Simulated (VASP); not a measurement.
Runs of VASP 6.6.1 on FePt. The structure is that of space group P4/mmm (No. 123), or close to it. The cells are those of the table. 

```tsv
task	cell	cutoff (eV)	gap on the mesh (eV)	pressure (GPa)
single point	a = 2.626, b = 2.626, c = 3.626 Å, 2 atoms	520	none	(a)
relaxation of shape and atoms at fixed volume	relaxed from a = 2.642, b = 2.642, c = 3.658 Å, 2 atoms	600	none	5.1
relaxation of shape and atoms at fixed volume	relaxed from a = 2.625, b = 2.625, c = 3.629 Å, 2 atoms	600	none	11.3
single point	a = 2.692, b = 2.692, c = 3.738 Å, 2 atoms	520	none	-9.7
```

Alike in all rows: level PBE; potentials or basis VASP PAW PBE potentials, release 64 (Fe, Pt); no spin polarisation; k mesh 16 × 16 × 12; smearing gaussian 0.05 eV.

Question: Estimate the missing entries.

Answer: (a) 11.2.

Caveats: spin-orbit coupling is left out, which moves the levels of the heavy elements; the run has no spin polarisation; the cell stands under pressure (at least some runs); the cell stands under tension (at least some runs).

A k mesh can miss the band edges, and the runs leave out spin-orbit coupling on Pt.

A gap of «none» marks levels without a gap at the run's occupations.

Wall times with 2 atoms in the input: PBE single point (2 runs), 46 to 52 s each; PBE cell relaxation (2 runs), 55 to 66 s each. They ran on one MPI rank of Intel Xeon 6975P-C (Granite Rapids). Launch command: `mpirun -np 1 vasp_std > vasp.out`. Each time covers all that its run computed. The hosts were shared with other jobs.
